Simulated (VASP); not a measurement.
Runs of VASP 6.6.1 on SnTe. The structure is that of space group Fm-3m (No. 225), or close to it. The cells are those of the table. 

```csv
cell,gap on the mesh (eV),pressure (GPa)
"a = 4.535 Å, angles 60.0°, 2 atoms",0.06,-0.1
"a = 4.394 Å, angles 60.0°, 2 atoms",0.23,(a)
"a = 4.624 Å, angles 60.0°, 2 atoms",(c),-2.2
"a = 4.580 Å, angles 60.0°, 2 atoms",(d),-1.2
"a = 4.442 Å, angles 60.0°, 2 atoms",0.12,(b)
"a = 4.345 Å, angles 60.0°, 2 atoms",0.28,6.7
```

Alike in all rows: task single point; level PBE; potentials or basis VASP PAW PBE potentials, release 64 (Sn_d, Te); no spin polarisation; k mesh 10 × 10 × 10; smearing gaussian 0.01 eV.

Q: Estimate the missing entries.

A: (a) 4.6; (b) 2.7; (c) 0.21; (d) 0.13.

Caveats: semilocal functionals underestimate gaps, and a narrow one can read as zero; spin-orbit coupling is left out, which moves the levels of the heavy elements; the cell stands under pressure (at least some runs).

A k mesh can miss the band edges, and the runs leave out spin-orbit coupling on Sn, Te.

Cost: 6 timed runs behind this (PBE single point; inputs of 2 atoms) took 17 to 60 s of wall time each (median 25 s), on one MPI rank of Intel Xeon (Emerald Rapids) or Intel Xeon 8481C. Launch command: `mpirun -np 1 vasp_std > vasp.out`. The hosts were shared with other jobs, which can slow a run.
